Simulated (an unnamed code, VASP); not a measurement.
One calculation of CoO, two programs

INCAR

```
  PREC = Accurate
  ENCUT = 600
  EDIFF = 1E-6
  ISMEAR = 1
  SIGMA = 0.15
  LREAL = False
  LASPH = True
  NELM = 200
  ALGO = Normal
  ISIF = 2
  LWAVE = False
  LCHARG = True
  ISPIN = 2
  MAGMOM = 2.5 0
  LORBIT = 11
  LMAXMIX = 4
  GGA = CA
  LELF = True
  LVHAR = True
  NBANDS = 18
  GGA_COMPAT = False
```

File KPOINTS:

```
Automatic mesh
0
Gamma
  11 11 11
```

The input POSCAR:

```
CoO
1.0
   -1.5179870460      1.5179870460      2.1212036915
    1.5179870460     -1.5179870460      2.1212036915
    1.5179870460      1.5179870460     -2.1212036915
Co O
1 1
Direct
    0.0000000000      0.0000000000      0.0000000000
    0.5000000000      0.5000000000      0.0000000000
```

Input for the unnamed code:

```yaml
crystal:
  lattice:
    - [-1.5179870460166505, 1.5179870460166505, 2.1212036914751287]
    - [1.5179870460166505, -1.5179870460166505, 2.1212036914751287]
    - [1.5179870460166505, 1.5179870460166505, -2.1212036914751287]
  atoms:
    - { symbol: Co, position: [0.0, 0.0, 0.0], spin: 2.5 }
    - { symbol: O, position: [0.5, 0.5, 0.0] }
kpoints:
  mp_grid:
    grid: [11, 11, 11]
hamiltonian:
  xc: lda
  pseudopotentials:
    kind: all_electron
    lapw: {}
magnetization:
  spin_polarized: true
scf:
  occupations:
    method: cold
    width: 0.15
```

Alike in both runs: task single point; functional LDA; k mesh 11 × 11 × 11; collinear spin.

```csv
,VASP,unnamed code
version,VASP 6.6.1,unnamed code
potentials or method,"VASP PAW LDA potentials, release 64 (Co, O), cutoff 600 eV",all-electron (LAPW or listed datasets)
occupations,"methfessel-paxton of order 1, width 0.15 eV","cold, width 0.15 eV"
```

```tsv
	VASP	unnamed code	unnamed code less VASP
net moment per atom (μB)	1.41	1.46	+0.052
size of the moment on the site where the two differ most (μB)	2.45	2.55	+0.097
```

LDA's correlation is that of Perdew and Zunger in VASP and of Perdew and Wang (1992) in the unnamed code. Site moments also hang on the region over which each program counts them. The unnamed code ran all-electron here, and VASP with PAW potentials. The unnamed code's warnings: stability check not made.

Cost of the runs:

|  | unnamed code | VASP |
| --- | --- | --- |
| wall time | 62 s | not given |
| run on | 1 thread | 1 core |
| processor | Arm Neoverse V1 | Intel Xeon 8259CL |
| launch command | not recorded | `mpirun -np 1 vasp_std > vasp.out` |

Each time is that of a single run on a shared host, so it is rough. A run may also have computed things that aren't shown. The unnamed code was a development build.
